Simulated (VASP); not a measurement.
Mg7Se: single point with PBE

Mg7Se:

```
CELL_PARAMETERS angstrom
5.71711 0.00000 0.00000
0.00000 5.71711 0.00000
0.00000 0.00000 8.01639
ATOMIC_POSITIONS crystal
Mg 0.82609 0.82609 0.31567
Mg 0.17391 0.17391 0.31567
Mg 0.82609 0.17391 0.68433
Mg 0.17391 0.82609 0.68433
Mg 0.50000 0.50000 0.83591
Mg 0.50000 0.50000 0.16409
Mg 0.50000 0.50000 0.50000
Se 0.00000 0.00000 0.00000
```

The cell was generated, and may not be a known phase.

| Item | Value |
| --- | --- |
| Program | VASP 6.6.1 |
| Task | single point |
| Functional | PBE |
| Potentials or basis | VASP PAW PBE potentials, release 64 (Mg, Se) |
| Cutoff | 600 eV |
| k mesh | 3 × 3 × 3 |
| Occupations | gaussian, width 0.2 eV |
| Spin | no spin polarisation |

* Pressure: 0.2 GPa
* Largest force: 0.058 eV/Å
* Band gap on the k mesh: zero (bands 10 and 11 overlap by 0.13 eV)

Forces on the atoms (eV/Å):
```
Mg   0.025  0.025 -0.020
Mg  -0.025 -0.025 -0.020
Mg   0.025 -0.025  0.020
Mg  -0.025  0.025  0.020
Mg   0.000  0.000  0.058
Mg   0.000  0.000 -0.058
Mg   0.000  0.000  0.000
Se   0.000  0.000  0.000
```

Stress tensor (GPa, compression positive):
```
-0.01  0.00  0.00
 0.00 -0.01  0.00
 0.00  0.00  0.47
```

Levels at points of the mesh, in eV from the Fermi level:
```csv
k point,band 8,band 9,band 10,band 11,band 12,band 13
"(0.00, 0.00, 0.00)",-1.06,-0.42,-0.42,0.59,1.45,1.45
```

Wall time 74 s on 1 thread of Intel Xeon 8481C, with other jobs on the host, peak memory 0.36 GiB.

Caveat: the k points lie up to 0.37 Å⁻¹ apart; semilocal functionals underestimate gaps, and a narrow one can read as zero.
